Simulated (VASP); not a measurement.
Wanted: the native input for a VASP 6.6.1 run.

- Task: single point
- Functional: PBE
- Potentials or basis: VASP PAW PBE potentials, release 64 (Au, Sb)
- Cutoff: 500 eV
- k mesh: 6 × 6 × 6
- Occupations: gaussian, width 0.05 eV
- Spin: no spin polarisation
- Dipole correction: no
- Further INCAR settings: ALGO = Normal; EDIFF = 1e-06; NBANDS = 15

The structure of SbAu lies in POSCAR:

```
SbAu
1.0
    0.0000000000      3.1059998778      3.1059998778
    3.1059998778      0.0000000000      3.1059998778
    3.1059998778      3.1059998778      0.0000000000
Au Sb
1 1
Direct
    0.0000000000      0.0000000000      0.0000000000
    0.2500000000      0.2500000000      0.2500000000
```

One way to write it, as run:

INCAR

```
PREC = Accurate
ENCUT = 500
EDIFF = 1E-6
ISMEAR = 0
SIGMA = 0.05
LREAL = F
LASPH = T
NELM = 120
ALGO = Normal
ISIF = 2
LWAVE = F
LCHARG = T
GGA = PE
LELF = T
LVHAR = T
NBANDS = 15
GGA_COMPAT = F
```

KPOINTS

```
Automatic mesh
0
Gamma
  6 6 6
```

Potentials or basis: VASP PAW PBE potentials, release 64 (Au, Sb).

Command:

```console
$ cat potpaw_PBE.64/Au/POTCAR potpaw_PBE.64/Sb/POTCAR > POTCAR
$ mpirun -np 1 vasp_std > vasp.out
```

It gave:

```json
{
  "Pressure": "-0.1 GPa",
  "Band gap on the k mesh": "zero (bands 8 and 9 overlap by 3.67 eV)"
}
```

Caveat: spin-orbit coupling is left out, which moves the levels of the heavy elements.

Run time: 11 s on 1 thread of Intel Xeon 8481C, with other jobs on the host, peak memory 0.18 GiB.
